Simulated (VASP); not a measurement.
# ZnGa26As27 (a cell with a defect) in VASP: single point with PBE

Aim: the single point of ZnGa26As27 (a cell with a defect) with PBE.

Everything below comes from runs of VASP 6.6.1. Logs are shortened: lines on timing, memory, paths and dates and some standing lists are left out, and cuts for length are marked.

## (1) The cell of the first run

The cell holds a defect, 54 atoms: a = 11.993 Å, b = 11.993 Å, c = 11.993 Å, α = 60.00°, β = 60.00°, γ = 60.00°.

## (2) Single point, PBE

The input, INCAR:

```
ALGO = Normal ; EDIFF = 1E-7
ENCUT = 520 ; GGA = PE
ISIF = 2 ; ISMEAR = -1
LASPH = True ; LCHARG = False
LREAL = Auto ; LUSENCCL = False
LWAVE = False ; NBANDS = 276
NELECT = 486.0 ; NELM = 60
PREC = Accurate ; SIGMA = 0.01
```

The input, KPOINTS:

```
k-points
0
Gamma
  3 3 3
```

The input, POSCAR:

```
ZnGa26As27
1.0
    0.0000000000      8.4805500000      8.4805500000
    8.4805500000      0.0000000000      8.4805500000
    8.4805500000      8.4805500000      0.0000000000
Zn Ga As
1 26 27
Direct
    0.0000000000      0.0000000000      0.0000000000
    0.0016820502      0.0016820502      0.3300121678
    0.0016820502      0.0016820502      0.6666237318
    0.0016820502      0.3300121678      0.0016820502
    0.0008798797      0.3330400401      0.3330400401
    0.0016820502      0.3300121678      0.6666237318
    0.0016820502      0.6666237318      0.0016820502
    0.0016820502      0.6666237318      0.3300121678
    0.0006566490      0.6664477837      0.6664477837
    0.3300121678      0.0016820502      0.0016820502
    0.3330400401      0.0008798797      0.3330400401
    0.3300121678      0.0016820502      0.6666237318
    0.3330400401      0.3330400401      0.0008798797
    0.3330400401      0.3330400401      0.3330400401
    0.3328178482      0.3328178482      0.6671821518
    0.3300121678      0.6666237318      0.0016820502
    0.3328178482      0.6671821518      0.3328178482
    0.3328178482      0.6671821518      0.6671821518
    0.6666237318      0.0016820502      0.0016820502
    0.6666237318      0.0016820502      0.3300121678
    0.6664477837      0.0006566490      0.6664477837
    0.6666237318      0.3300121678      0.0016820502
    0.6671821518      0.3328178482      0.3328178482
    0.6671821518      0.3328178482      0.6671821518
    0.6664477837      0.6664477837      0.0006566490
    0.6671821518      0.6671821518      0.3328178482
    0.6664477837      0.6664477837      0.6664477837
    0.0822287333      0.0822287333      0.0822287333
    0.0829445492      0.0829445492      0.4170554508
    0.0822287333      0.0822287333      0.7533138001
    0.0829445492      0.4170554508      0.0829445492
    0.0829445492      0.4170554508      0.4170554508
    0.0825573581      0.4161213161      0.7506606629
    0.0822287333      0.7533138001      0.0822287333
    0.0825573581      0.7506606629      0.4161213161
    0.0825573581      0.7506606629      0.7506606629
    0.4170554508      0.0829445492      0.0829445492
    0.4170554508      0.0829445492      0.4170554508
    0.4161213161      0.0825573581      0.7506606629
    0.4170554508      0.4170554508      0.0829445492
    0.4166191080      0.4166191080      0.4166191080
    0.4166191080      0.4166191080      0.7501426760
    0.4161213161      0.7506606629      0.0825573581
    0.4166191080      0.7501426760      0.4166191080
    0.4161213161      0.7506606629      0.7506606629
    0.7533138001      0.0822287333      0.0822287333
    0.7506606629      0.0825573581      0.4161213161
    0.7506606629      0.0825573581      0.7506606629
    0.7506606629      0.4161213161      0.0825573581
    0.7501426760      0.4166191080      0.4166191080
    0.7506606629      0.4161213161      0.7506606629
    0.7506606629      0.7506606629      0.0825573581
    0.7506606629      0.7506606629      0.4161213161
    0.7500000000      0.7500000000      0.7500000000
```

Potentials or basis: VASP PAW PBE potentials, release 64 (Zn, Ga_d, As).

On the command line:

```bash
$ cat potpaw_PBE.64/Zn/POTCAR potpaw_PBE.64/Ga_d/POTCAR potpaw_PBE.64/As/POTCAR > POTCAR
$ mpirun -np 1 vasp_std > vasp.out
```

OUTCAR:

```text
EDIFF = 1E-7
   ENCUT = 520
   GGA = PE
   ISIF = 2
   ISMEAR = -1
   LASPH = True
   LREAL = Auto
   NELECT = 486.0
   NELM = 60
   PREC = Accurate

 ion  position               nearest neighbor table
   1  0.000  0.000  0.000-  28 2.42  30 2.42  34 2.42  46 2.42
   2  0.002  0.002  0.330-  28 2.43  29 2.44  35 2.46  47 2.46
   3  0.002  0.002  0.667-  30 2.43  29 2.44  36 2.46  48 2.46
   4  0.002  0.330  0.002-  28 2.43  31 2.44  33 2.46  49 2.46
   5  0.001  0.333  0.333-  32 2.45  31 2.45  29 2.45  50 2.46
   6  0.002  0.330  0.667-  30 2.43  32 2.44  33 2.46  51 2.46
[... 46 lines left out ...]
  53  0.751  0.751  0.416-  26 2.45  27 2.45   8 2.46  20 2.46
  54  0.750  0.750  0.750-  27 2.45  25 2.45   9 2.45  21 2.45

  LATTYP: Found a face centered cubic cell.
 ALAT       =    16.9611000000

  Lattice vectors:

 A1 = (   0.0000000000,   8.4805500000,   8.4805500000)
 A2 = (   8.4805500000,   0.0000000000,   8.4805500000)
 A3 = (   8.4805500000,   8.4805500000,   0.0000000000)

Analysis of symmetry for initial positions (statically):
=====================================================================
 Subroutine PRICEL returns:
 Original cell was already a primitive cell.

 Routine SETGRP: Setting up the symmetry group for a
 face centered cubic supercell.

 Subroutine GETGRP returns: Found 24 space group operations
 (whereof 24 operations were pure point group operations)
 out of a pool of 48 trial point group operations.

The static configuration has the point symmetry T_d .

Analysis of symmetry for dynamics (positions and initial velocities):
=====================================================================
 Subroutine PRICEL returns:
 Original cell was already a primitive cell.

 Routine SETGRP: Setting up the symmetry group for a
 face centered cubic supercell.

 Subroutine GETGRP returns: Found 24 space group operations
 (whereof 24 operations were pure point group operations)
 out of a pool of 48 trial point group operations.

The dynamic configuration has the point symmetry T_d .

 Subroutine INISYM returns: Found 24 space group operations
 (whereof 24 operations are pure point group operations),
 and found     1 'primitive' translations

----------------------------------------------------------------------------------------

                                     Primitive cell

  volume of cell :    1219.8377

  direct lattice vectors                    reciprocal lattice vectors
     0.000000000  8.480550000  8.480550000    -0.058958440  0.058958440  0.058958440
     8.480550000  0.000000000  8.480550000     0.058958440 -0.058958440  0.058958440
     8.480550000  8.480550000  0.000000000     0.058958440  0.058958440 -0.058958440

  length of vectors
    11.993308826 11.993308826 11.993308826     0.102119014  0.102119014  0.102119014

  position of ions in fractional coordinates (direct lattice)
     0.000000000  0.000000000  0.000000000
     0.001682050  0.001682050  0.330012168
     0.001682050  0.001682050  0.666623732
     0.001682050  0.330012168  0.001682050
     0.000879880  0.333040040  0.333040040
     0.001682050  0.330012168  0.666623732
[... 46 lines left out ...]
     0.750660663  0.750660663  0.416121316
     0.750000000  0.750000000  0.750000000

  ion indices of the primitive-cell ions
   primitive index   ion index
                 1           1
                 2           2
                 3           3
                 4           4
                 5           5
                 6           6
[... 46 lines left out ...]
                53          53
                54          54

----------------------------------------------------------------------------------------

 KPOINTS: k-points

Automatic generation of k-mesh.
 Grid dimensions read from file:
 generate k-points for:    3    3    3

 Generating k-lattice:

  Cartesian coordinates                     Fractional coordinates (reciprocal lattice)
    -0.019652813  0.019652813  0.019652813     0.333333333  0.000000000  0.000000000
     0.019652813 -0.019652813  0.019652813     0.000000000  0.333333333  0.000000000
     0.019652813  0.019652813 -0.019652813     0.000000000  0.000000000  0.333333333

  Length of vectors
     0.034039671  0.034039671  0.034039671

  Shift w.r.t. Gamma in fractional coordinates (k-lattice)
     0.000000000  0.000000000  0.000000000

 Subroutine IBZKPT returns following result:
 ===========================================

 Found      4 irreducible k-points:

 Following reciprocal coordinates:
            Coordinates               Weight
  0.000000  0.000000  0.000000      1.000000
  0.333333  0.000000  0.000000      8.000000
  0.333333  0.333333  0.000000      6.000000
 -0.333333  0.333333  0.000000     12.000000
   k-points           NKPTS =      4   k-points in BZ     NKDIM =      4   number of bands    NBANDS=    276
   number of dos      NEDOS =    301   number of ions     NIONS =     54
   total plane-waves  NPLWV = 729000
   dimension x,y,z NGX =    90 NGY =   90 NGZ =   90
   dimension x,y,z NGXF=   180 NGYF=  180 NGZF=  180
   ions per type =               1  26  27
   NGX,Y,Z   is equivalent  to a cutoff of  12.48, 12.48, 12.48 a.u.
   NGXF,Y,Z  is equivalent  to a cutoff of  24.95, 24.95, 24.95 a.u.
 SYSTEM =  unknown system
   PREC   = accura    normal or accurate (medium, high low for compatibility)
   ISTART =      0    job   : 0-new  1-cont  2-samecut
   ICHARG =      2    charge: 1-file 2-atom 10-const
   ISPIN  =      1    spin polarized calculation?
   LNONCOLLINEAR =      F non collinear calculations
   LSORBIT =      F    spin-orbit coupling
   LASPH  =      T    aspherical Exc in radial PAW
   ENCUT  =  520.0 eV  38.22 Ry    6.18 a.u.  22.30 22.30 22.30*2*pi/ulx,y,z
   NELM   =     60;   NELMIN=  2; NELMDL= -5     # of ELM steps
   EDIFF  = 0.1E-06   stopping-criterion for ELM
   LREAL  =      T    real-space projection
   EDIFFG = 0.1E-05   stopping-criterion for IOM
   NSW    =      0    number of steps for IOM
   IBRION =     -1    ionic relax: 0-MD 1-quasi-New 2-CG
   NFREE  =      0    steps in history (QN), initial steepest desc. (CG)
   ISIF   =      2    stress and relaxation
   ISYM   =      2    0-nonsym 1-usesym 2-fastsym
   POTIM  = 0.5000    time-step for ionic-motion
   TEBEG  =    0.0;   TEEND  =   0.0 temperature during run
   PSTRESS=    0.0 pullay stress
   NELECT =     486.0000    total number of electrons
   NUPDOWN=      -1.0000    fix difference up-down
   EMIN   =  10.00;   EMAX   =-10.00  energy-range for DOS
   EFERMI =   0.00;   METHOD = LEGACY
   ISMEAR =    -1;   SIGMA  =   0.01  broadening in eV -4-tet -1-fermi 0-gaus
   EFERMI_NEDOS =   21; number of points for ismear=-14 and -15
   IALGO  =     38    algorithm
   IMIX   =      4    mixing-type and parameters
     AMIX     =   0.40;   BMIX     =  1.00
     AMIX_MAG =   1.60;   BMIX_MAG =  1.00
  volume/ion in A,a.u.               =      22.59       152.44
  Fermi-wavevector in a.u.,A,eV,Ry     =   1.204628  2.276417 19.743799  1.451128
  Thomas-Fermi vector in A             =   2.340347
   LORBIT       =      0    0 simple, 1 ext, 2 COOP (PROOUT), +10 PAW based schemes
   GGA     = PE    functional components
   LHFCALC =     F    Hartree Fock is set to
   AEXX    =    0.0000 exact exchange contribution
   IVDW    =     0    specifies the selected vdW correction
   LEPSILON=     F    determine dielectric tensor
   LRPA    =     F    only Hartree local field effects (RPA)
 non-spin polarized calculation
  energy-cutoff  :      520.00
  volume of cell :     1219.84
 maximum number of plane-waves:     32850
 NGX is ok and might be reduce to    90

 number of electron     485.9999982 magnetization

 Free energy of the ion-electron system (eV)
  ---------------------------------------------------
  ext. energy  EPLUGINS =         0.00000000
  ---------------------------------------------------
  free energy    TOTEN  =      -216.56728507 eV

  energy without entropy =     -216.56728507  energy(sigma->0) =     -216.56728507

 E-fermi :   4.1536     XC(G=0):  -9.5979

 val. band max:        3.9360639811   @ k =   0.0000   0.0000   0.0000
 cond. band min:       4.4198496589   @ k =   0.0000   0.0000   0.0000
 fundamental gap:      0.4837856777
 Fermi energy:         4.1536001844

 k-point     1 :       0.0000    0.0000    0.0000
  band No.  band energies     occupation
      1     -11.0760      2.00000
      2     -11.0760      2.00000
      3     -11.0760      2.00000
      4     -11.0696      2.00000
      5     -11.0618      2.00000
      6     -11.0553      2.00000
[... 247 lines left out ...]
    254       5.4209      0.00000
    255       5.4678      0.00000

 k-point     2 :       0.3333    0.0000    0.0000
  band No.  band energies     occupation
      1     -11.0784      2.00000
      2     -11.0769      2.00000
      3     -11.0769      2.00000
      4     -11.0705      2.00000
      5     -11.0618      2.00000
      6     -11.0574      2.00000
[... 247 lines left out ...]
    254       5.9041      0.00000
    255       5.9457      0.00000

 k-point     3 :       0.3333    0.3333    0.0000
  band No.  band energies     occupation
      1     -11.0800      2.00000
      2     -11.0767      2.00000
      3     -11.0767      2.00000
      4     -11.0715      2.00000
      5     -11.0613      2.00000
      6     -11.0582      2.00000
[... 247 lines left out ...]
    254       6.1113      0.00000
    255       6.1718      0.00000

 k-point     4 :      -0.3333    0.3333    0.0000
  band No.  band energies     occupation
      1     -11.0803      2.00000
      2     -11.0772      2.00000
      3     -11.0772      2.00000
      4     -11.0718      2.00000
      5     -11.0611      2.00000
      6     -11.0585      2.00000
[... 247 lines left out ...]
    254       6.4001      0.00000
    255       6.5325      0.00000
 [bands above 255 left out]

------------------------ aborting loop because EDIFF is reached ----------------------------------------

  FORCE on cell =-STRESS in cart. coord.  units (eV):
  Direction    XX          YY          ZZ          XY          YZ          ZX
  --------------------------------------------------------------------------------------
  -------------------------------------------------------------------------------------
  Total       34.7861771     34.7861771     34.7861771     -0.0000000      0.0000000     -0.0000000
  in kB       45.6893767     45.6893767     45.6893767     -0.0000000      0.0000000     -0.0000000
  external PRESSURE =      45.6893767 kB  Pullay stress =       0.0000000 kB

 VOLUME and BASIS-vectors are now :
 -----------------------------------------------------------------------------
  energy-cutoff  :      520.00
  volume of cell :     1219.84
      direct lattice vectors                 reciprocal lattice vectors
     0.000000000  8.480550000  8.480550000    -0.058958440  0.058958440  0.058958440
     8.480550000  0.000000000  8.480550000     0.058958440 -0.058958440  0.058958440
     8.480550000  8.480550000  0.000000000     0.058958440  0.058958440 -0.058958440

 POSITION                                       TOTAL-FORCE (eV/Angst)
 -----------------------------------------------------------------------------------
      0.00000      0.00000      0.00000         0.000000      0.000000     -0.000000
      2.81295      2.81295      0.02853         0.002944      0.002944      0.002116
      5.66760      5.66760      0.02853        -0.002944     -0.002944      0.002116
      2.81295      0.02853      2.81295         0.002944      0.002116      0.002944
      5.64873      2.83182      2.83182        -0.000363      0.000363      0.000363
      8.45202      5.66760      2.81295        -0.002116     -0.002944      0.002944
[... 46 lines left out ...]
      9.89495      9.89495     12.73203         0.001388      0.001388      0.013334
     12.72082     12.72082     12.72082         0.000000      0.000000     -0.000000
 -----------------------------------------------------------------------------------
    total drift:                                0.000067      0.000067      0.000071

  FREE ENERGIE OF THE ION-ELECTRON SYSTEM (eV)
  ---------------------------------------------------
  free  energy   TOTEN  =      -216.5672850666 eV

  energy  without entropy=     -216.5672850666  energy(sigma->0) =     -216.56728507
```

Wall time 2.5 min (1 × NVIDIA H100 80GB with 1 thread of Intel Xeon 8481C, shared host); peak memory 2.3 GiB.

Results:

| Item | Value |
| --- | --- |
| Free energy | -216.5673 eV |
| Largest force | 0.017 eV/Å |

Forces on the atoms (eV/Å):
```
Zn   0.000  0.000  0.000
Ga   0.003  0.003  0.002
Ga  -0.003 -0.003  0.002
Ga   0.003  0.002  0.003
Ga   0.000  0.000  0.000
Ga  -0.002 -0.003  0.003
Ga  -0.003  0.002 -0.003
Ga  -0.002  0.003 -0.003
Ga   0.000  0.000  0.000
Ga   0.002  0.003  0.003
Ga   0.000  0.000  0.000
Ga  -0.003 -0.002  0.003
Ga   0.000  0.000  0.000
Ga   0.000  0.000  0.000
Ga   0.000  0.000 -0.004
Ga  -0.003  0.003 -0.002
Ga   0.000 -0.004  0.000
Ga   0.004  0.000  0.000
Ga   0.002 -0.003 -0.003
Ga   0.003 -0.002 -0.003
Ga   0.000  0.000  0.000
Ga   0.003 -0.003 -0.002
Ga  -0.004  0.000  0.000
Ga   0.000  0.004  0.000
Ga   0.000  0.000  0.000
Ga   0.000  0.000  0.004
Ga   0.000  0.000  0.000
As   0.003  0.003  0.003
As   0.000  0.000 -0.017
As  -0.003 -0.003  0.003
As   0.000 -0.017  0.000
As   0.017  0.000  0.000
As   0.001 -0.001 -0.013
As  -0.003  0.003 -0.003
As   0.001 -0.013 -0.001
As   0.013 -0.001 -0.001
As  -0.017  0.000  0.000
As   0.000  0.017  0.000
As  -0.001  0.001 -0.013
As   0.000  0.000  0.017
As   0.002  0.002  0.002
As  -0.002 -0.002  0.002
As  -0.001 -0.013  0.001
As  -0.002  0.002 -0.002
As   0.013  0.001  0.001
As   0.003 -0.003 -0.003
As  -0.013  0.001 -0.001
As  -0.001  0.013 -0.001
As  -0.013 -0.001  0.001
As   0.002 -0.002 -0.002
As   0.001  0.013  0.001
As  -0.001 -0.001  0.013
As   0.001  0.001  0.013
As   0.000  0.000  0.000
```

Caveat: the cell carries a net charge on a neutralising background, which shifts energy and pressure; the cell is charged against a uniform background, so pressure and absolute levels hang on convention.
